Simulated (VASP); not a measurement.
# SiC in VASP: single point with PBE

Aim: the single point of SiC with PBE.

All numbers are computed with VASP 6.6.1; they aren't measurements. Logs are shortened: lines on timing, memory, paths and dates and some standing lists are left out, and cuts for length are marked.

**1. The cell of the first run**

The cell holds a slab with vacuum, 8 atoms: a = 3.097 Å, b = 4.380 Å, c = 23.716 Å, α = 90.00°, β = 90.00°, γ = 90.00°.

**2. Single point, PBE**

INCAR reads:

```
SYSTEM = SiC
PREC = Accurate ; ENCUT = 520
EDIFF = 1E-6 ; ISMEAR = 0
SIGMA = 0.05 ; LREAL = .False.
LASPH = .True. ; NELM = 120
ALGO = Normal ; ISIF = 2
LWAVE = .False. ; LCHARG = .False.
LDIPOL = .True. ; IDIPOL = 3
DIPOL = 0.5 0.5 0.361 ; GGA = PE
NBANDS = 26 ; GGA_COMPAT = .False.
NELMDL = -8
```

KPOINTS reads:

```
regular mesh
0
Gamma
  12 8 1
  0 0 0
```

POSCAR reads:

```
SiC
1.0
    3.0969278793      0.0000000000      0.0000000000
    0.0000000000      4.3797173603      0.0000000000
    0.0000000000      0.0000000000     23.7156425629
Si C
4 4
Direct
    0.0000000000      0.1498304947      0.2730930519
    0.5000000000      0.5988584184      0.3243632824
    0.0000000000      0.1004109188      0.3941491152
    0.5000000000      0.5928189618      0.4559676107
    0.5000000000      0.3428449868      0.2619396719
    1.0000000000      0.8437010346      0.3276706791
    0.5000000000      0.3484492514      0.3915135250
    0.0000000000      0.8597725683      0.4599553335
```

Potentials or basis: VASP PAW PBE potentials, release 64 (Si, C).

Launch:

```
$ cat potpaw_PBE.64/Si/POTCAR potpaw_PBE.64/C/POTCAR > POTCAR
$ mpirun -np 1 vasp_std > vasp.out
```

OUTCAR:

```text
SYSTEM = SiC
   PREC = Accurate
   ENCUT = 520
   EDIFF = 1E-6
   ISMEAR = 0
   LREAL = .False.
   LASPH = .True.
   NELM = 120
   ISIF = 2
   GGA = PE
   NELMDL = -8

 ion  position               nearest neighbor table
   1  0.000  0.150  0.273-   5 1.78   5 1.78   6 1.86   2 2.78   2 2.78   3 2.88   2 3.11   2 3.11

   2  0.500  0.599  0.324-   5 1.86   6 1.89   6 1.89   7 1.93   1 2.78   1 2.78   1 3.11   1 3.11
                             4 3.12   3 3.15   3 3.15
   3  0.000  0.100  0.394-   8 1.88   7 1.89   7 1.89   6 1.94   1 2.88   4 3.03   4 3.03   4 3.08
                             4 3.08   2 3.15   2 3.15
   4  0.500  0.593  0.456-   7 1.87   8 1.94   8 1.94   3 3.03   3 3.03   3 3.08   3 3.08   2 3.12

   5  0.500  0.343  0.262-   1 1.78   1 1.78   2 1.86
   6  0.000  0.844  0.328-   1 1.86   2 1.89   2 1.89   3 1.94
   7  0.500  0.348  0.392-   4 1.87   3 1.89   3 1.89   2 1.93
   8  0.000  0.860  0.460-   3 1.88   4 1.94   4 1.94

  LATTYP: Found a simple orthorhombic cell.
 ALAT       =     3.0969278793
 B/A-ratio  =     1.4142135468
 C/A-ratio  =     7.6577962055

  Lattice vectors:

 A1 = (   3.0969278793,   0.0000000000,   0.0000000000)
 A2 = (   0.0000000000,   4.3797173603,   0.0000000000)
 A3 = (   0.0000000000,   0.0000000000,  23.7156425629)

Analysis of symmetry for initial positions (statically):
=====================================================================
 Subroutine PRICEL returns:
 Original cell was already a primitive cell.

 Routine SETGRP: Setting up the symmetry group for a
 simple orthorhombic supercell.

 Subroutine GETGRP returns: Found  2 space group operations
 (whereof  2 operations were pure point group operations)
 out of a pool of  8 trial point group operations.

The static configuration has the point symmetry C_1h.

Analysis of symmetry for dynamics (positions and initial velocities):
=====================================================================
 Subroutine PRICEL returns:
 Original cell was already a primitive cell.

 Routine SETGRP: Setting up the symmetry group for a
 simple orthorhombic supercell.

 Subroutine GETGRP returns: Found  2 space group operations
 (whereof  2 operations were pure point group operations)
 out of a pool of  8 trial point group operations.

The dynamic configuration has the point symmetry C_1h.

 Subroutine INISYM returns: Found  2 space group operations
 (whereof  2 operations are pure point group operations),
 and found     1 'primitive' translations

----------------------------------------------------------------------------------------

                                     Primitive cell

  volume of cell :     321.6711

  direct lattice vectors                    reciprocal lattice vectors
     3.096927879  0.000000000  0.000000000     0.322900642  0.000000000  0.000000000
     0.000000000  4.379717360  0.000000000     0.000000000  0.228325236  0.000000000
     0.000000000  0.000000000 23.715642563     0.000000000  0.000000000  0.042166262

  length of vectors
     3.096927879  4.379717360 23.715642563     0.322900642  0.228325236  0.042166262

  position of ions in fractional coordinates (direct lattice)
     0.000000000  0.149830495  0.273093052
     0.500000000  0.598858418  0.324363282
     0.000000000  0.100410919  0.394149115
     0.500000000  0.592818962  0.455967611
     0.500000000  0.342844987  0.261939672
     0.000000000  0.843701035  0.327670679
     0.500000000  0.348449251  0.391513525
     0.000000000  0.859772568  0.459955333

  ion indices of the primitive-cell ions
   primitive index   ion index
                 1           1
                 2           2
                 3           3
                 4           4
                 5           5
                 6           6
                 7           7
                 8           8

----------------------------------------------------------------------------------------

 KPOINTS: regular mesh

Automatic generation of k-mesh.
 Grid dimensions read from file:
 generate k-points for:   12    8    1

 Generating k-lattice:

  Cartesian coordinates                     Fractional coordinates (reciprocal lattice)
     0.026908387  0.000000000  0.000000000     0.083333333  0.000000000  0.000000000
     0.000000000  0.028540655  0.000000000     0.000000000  0.125000000  0.000000000
     0.000000000  0.000000000  0.042166262     0.000000000  0.000000000  1.000000000

  Length of vectors
     0.026908387  0.028540655  0.042166262

  Shift w.r.t. Gamma in fractional coordinates (k-lattice)
     0.000000000  0.000000000  0.000000000

 Subroutine IBZKPT returns following result:
 ===========================================

 Found     35 irreducible k-points:

 Following reciprocal coordinates:
            Coordinates               Weight
  0.000000  0.000000  0.000000      1.000000
  0.083333  0.000000  0.000000      2.000000
  0.166667  0.000000  0.000000      2.000000
  0.250000  0.000000  0.000000      2.000000
  0.333333  0.000000  0.000000      2.000000
  0.416667  0.000000  0.000000      2.000000
[... 16 lines left out ...]
  0.083333  0.375000  0.000000      4.000000
  0.166667  0.375000  0.000000      4.000000
 [... further k-points ...]
   k-points           NKPTS =     35   k-points in BZ     NKDIM =     35   number of bands    NBANDS=     26
   number of dos      NEDOS =    301   number of ions     NIONS =      8
   total plane-waves  NPLWV = 155520
   dimension x,y,z NGX =    24 NGY =   36 NGZ =  180
   dimension x,y,z NGXF=    48 NGYF=   72 NGZF=  360
   ions per type =               4   4
   NGX,Y,Z   is equivalent  to a cutoff of  12.88, 13.66, 12.62 a.u.
   NGXF,Y,Z  is equivalent  to a cutoff of  25.77, 27.33, 25.24 a.u.
 SYSTEM =  SiC
   PREC   = accura    normal or accurate (medium, high low for compatibility)
   ISTART =      0    job   : 0-new  1-cont  2-samecut
   ICHARG =      2    charge: 1-file 2-atom 10-const
   ISPIN  =      1    spin polarized calculation?
   LNONCOLLINEAR =      F non collinear calculations
   LSORBIT =      F    spin-orbit coupling
   LASPH  =      T    aspherical Exc in radial PAW
   ENCUT  =  520.0 eV  38.22 Ry    6.18 a.u.   5.76  8.14 44.10*2*pi/ulx,y,z
   NELM   =    120;   NELMIN=  2; NELMDL= -8     # of ELM steps
   EDIFF  = 0.1E-05   stopping-criterion for ELM
   LREAL  =      F    real-space projection
   EDIFFG = 0.1E-04   stopping-criterion for IOM
   NSW    =      0    number of steps for IOM
   IBRION =     -1    ionic relax: 0-MD 1-quasi-New 2-CG
   NFREE  =      0    steps in history (QN), initial steepest desc. (CG)
   ISIF   =      2    stress and relaxation
   ISYM   =      2    0-nonsym 1-usesym 2-fastsym
   POTIM  = 0.5000    time-step for ionic-motion
   TEBEG  =    0.0;   TEEND  =   0.0 temperature during run
   PSTRESS=    0.0 pullay stress
   NELECT =      32.0000    total number of electrons
   NUPDOWN=      -1.0000    fix difference up-down
   EMIN   =  10.00;   EMAX   =-10.00  energy-range for DOS
   EFERMI =   0.00;   METHOD = LEGACY
   ISMEAR =     0;   SIGMA  =   0.05  broadening in eV -4-tet -1-fermi 0-gaus
   EFERMI_NEDOS =   21; number of points for ismear=-14 and -15
   IALGO  =     38    algorithm
   IMIX   =      4    mixing-type and parameters
     AMIX     =   0.40;   BMIX     =  1.00
     AMIX_MAG =   1.60;   BMIX_MAG =  1.00
  volume/ion in A,a.u.               =      40.21       271.34
  Fermi-wavevector in a.u.,A,eV,Ry     =   0.758556  1.433462  7.828884  0.575407
  Thomas-Fermi vector in A             =   1.857153
   LORBIT       =      0    0 simple, 1 ext, 2 COOP (PROOUT), +10 PAW based schemes
   GGA     = PE    functional components
   LHFCALC =     F    Hartree Fock is set to
   AEXX    =    0.0000 exact exchange contribution
   IVDW    =     0    specifies the selected vdW correction
   LEPSILON=     F    determine dielectric tensor
   LRPA    =     F    only Hartree local field effects (RPA)
 non-spin polarized calculation
 Gauss-broadening in eV      SIGMA  =   0.05
  energy-cutoff  :      520.00
  volume of cell :      321.67
 maximum number of plane-waves:      8724
 NGX is ok and might be reduce to    24
   NGX = 11   NGY = 17   NGZ = 89

 dipolmoment           0.000000      0.000000     -0.017994 electrons x Angstroem

 number of electron      31.9999997 magnetization

 dipolmoment           0.000000      0.000000      0.004763 electrons x Angstroem

 Free energy of the ion-electron system (eV)
  ---------------------------------------------------
  ext. energy  EPLUGINS =         0.00000000
  ---------------------------------------------------
  free energy    TOTEN  =       -54.62573931 eV

  energy without entropy =      -54.62573929  energy(sigma->0) =      -54.62573930

 E-fermi :  -1.5890     XC(G=0):  -3.7231

 val. band max:       -1.7544110367   @ k =   0.3333   0.5000   0.0000
 cond. band min:      -1.4236974439   @ k =   0.4167   0.0000   0.0000
 fundamental gap:      0.3307135928
 Fermi energy:        -1.5890369572

 k-point     1 :       0.0000    0.0000    0.0000
  band No.  band energies     occupation
      1     -17.1431      2.00000
      2     -15.3109      2.00000
      3     -13.0908      2.00000
      4     -12.3766      2.00000
      5      -9.6896      2.00000
      6      -8.3888      2.00000
[... 18 lines left out ...]
     25       4.5435      0.00000
     26       4.7925      0.00000

 k-point     2 :       0.0833    0.0000    0.0000
  band No.  band energies     occupation
      1     -17.0543      2.00000
      2     -15.2255      2.00000
      3     -13.0257      2.00000
      4     -12.3339      2.00000
      5      -9.6289      2.00000
      6      -8.3683      2.00000
[... 18 lines left out ...]
     25       4.3450      0.00000
     26       4.4956      0.00000

 k-point     3 :       0.1667    0.0000    0.0000
  band No.  band energies     occupation
      1     -16.7893      2.00000
      2     -14.9721      2.00000
      3     -12.8479      2.00000
      4     -12.2265      2.00000
      5      -9.4722      2.00000
      6      -8.3644      2.00000
[... 18 lines left out ...]
     25       4.3624      0.00000
     26       4.7357      0.00000

 k-point     4 :       0.2500    0.0000    0.0000
  band No.  band energies     occupation
      1     -16.3539      2.00000
      2     -14.5600      2.00000
      3     -12.6524      2.00000
      4     -12.1070      2.00000
      5      -9.3220      2.00000
      6      -8.5776      2.00000
[... 18 lines left out ...]
     25       4.7770      0.00000
     26       4.9343      0.00000
[... 496 lines left out ...]
      1     -16.2911      2.00000
      2     -14.8023      2.00000
      3     -14.6658      2.00000
      4     -13.4297      2.00000
      5      -9.4920      2.00000
      6      -8.6862      2.00000
[... 18 lines left out ...]
     25       4.9754      0.00000
     26       5.2127      0.00000

 k-point    23 :       0.0833    0.3750    0.0000
  band No.  band energies     occupation
      1     -16.2057      2.00000
      2     -14.7272      2.00000
      3     -14.5849      2.00000
      4     -13.3527      2.00000
      5      -9.4201      2.00000
      6      -8.6265      2.00000
[... 18 lines left out ...]
     25       4.9127      0.00000
     26       5.1786      0.00000

 k-point    24 :       0.1667    0.3750    0.0000
  band No.  band energies     occupation
      1     -15.9525      2.00000
      2     -14.5091      2.00000
      3     -14.3458      2.00000
      4     -13.1270      2.00000
      5      -9.2197      2.00000
      6      -8.4911      2.00000
[... 18 lines left out ...]
     25       5.0694      0.00000
     26       5.2855      0.00000

 [... further k-points ...]

------------------------ aborting loop because EDIFF is reached ----------------------------------------

 vacuum level on the upper side and lower side of the slab       (xc-potential included)        -0.159        -0.230

  FORCE on cell =-STRESS in cart. coord.  units (eV):
  Direction    XX          YY          ZZ          XY          YZ          ZX
  --------------------------------------------------------------------------------------
  -------------------------------------------------------------------------------------
  Total       -1.1585237     -3.5808091     -1.2674655      0.0000000      1.3650644      0.0000000
  in kB       -5.7703670    -17.8352698     -6.3129835      0.0000000      6.7991036      0.0000000
  external PRESSURE =      -9.9728735 kB  Pullay stress =       0.0000000 kB

 VOLUME and BASIS-vectors are now :
 -----------------------------------------------------------------------------
  energy-cutoff  :      520.00
  volume of cell :      321.67
      direct lattice vectors                 reciprocal lattice vectors
     3.096927879  0.000000000  0.000000000     0.322900642  0.000000000  0.000000000
     0.000000000  4.379717360  0.000000000     0.000000000  0.228325236  0.000000000
     0.000000000  0.000000000 23.715642563     0.000000000  0.000000000  0.042166262

 POSITION                                       TOTAL-FORCE (eV/Angst)
 -----------------------------------------------------------------------------------
      0.00000      0.65622      6.47658         0.000000     -0.350919      0.174872
      1.54846      2.62283      7.69248         0.000000      0.481495      0.019822
      0.00000      0.43977      9.34750         0.000000     -0.597609      0.692670
      1.54846      2.59638     10.81356         0.000000      3.690871     -1.067886
      1.54846      1.50156      6.21207         0.000000      0.116329      0.067564
      0.00000      3.69517      7.77092         0.000000     -0.037658     -0.552007
      1.54846      1.52611      9.28499         0.000000     -0.741036      0.515805
      0.00000      3.76556     10.90814         0.000000     -2.561472      0.149160
 -----------------------------------------------------------------------------------
    total drift:                                0.000000      0.000100     -0.000080

  FREE ENERGIE OF THE ION-ELECTRON SYSTEM (eV)
  ---------------------------------------------------
  free  energy   TOTEN  =       -54.6257393109 eV

  energy  without entropy=      -54.6257392900  energy(sigma->0) =      -54.62573930

 vacuum level on the upper side and lower side of the slab         3.487         3.417
```

It took 17 min on 1 thread of Oxide Virtual Turin-like, shared host; peak memory 0.51 GiB.

Results:

| Item | Value |
| --- | --- |
| Free energy | -54.6257 eV |
| Largest force | 3.842 eV/Å |
| Band gap on the k mesh | 0.33 eV (least direct gap 0.59 eV) |

Forces in eV/Å, atoms in the order of the input:
```
Si   0.000 -0.351  0.175
Si   0.000  0.481  0.020
Si   0.000 -0.598  0.693
Si   0.000  3.691 -1.068
C    0.000  0.116  0.068
C    0.000 -0.038 -0.552
C    0.000 -0.741  0.516
C    0.000 -2.561  0.149
```

Levels at points of the mesh, in eV from the valence-band top:
```csv
k point,band 12,band 13,band 14,band 15,band 16,band 17,band 18,band 19,band 20,band 21
"(0.00, 0.00, 0.00)",-2.37,-1.31,-1.16,-0.23,-0.23,1.19,1.85,3.05,3.98,4.63
"(0.50, 0.00, 0.00)",-3.57,-2.91,-2.77,-0.74,-0.39,0.52,0.61,2.71,3.07,4.64
"(0.00, 0.50, 0.00)",-2.09,-2.03,-0.72,-0.65,-0.38,0.97,2.27,3.93,4.71,5.37
"(0.50, 0.50, 0.00)",-3.68,-2.27,-2.13,-0.57,-0.18,0.90,1.65,4.85,5.50,5.60
```

Caveat: semilocal functionals underestimate gaps, and a narrow one can read as zero.
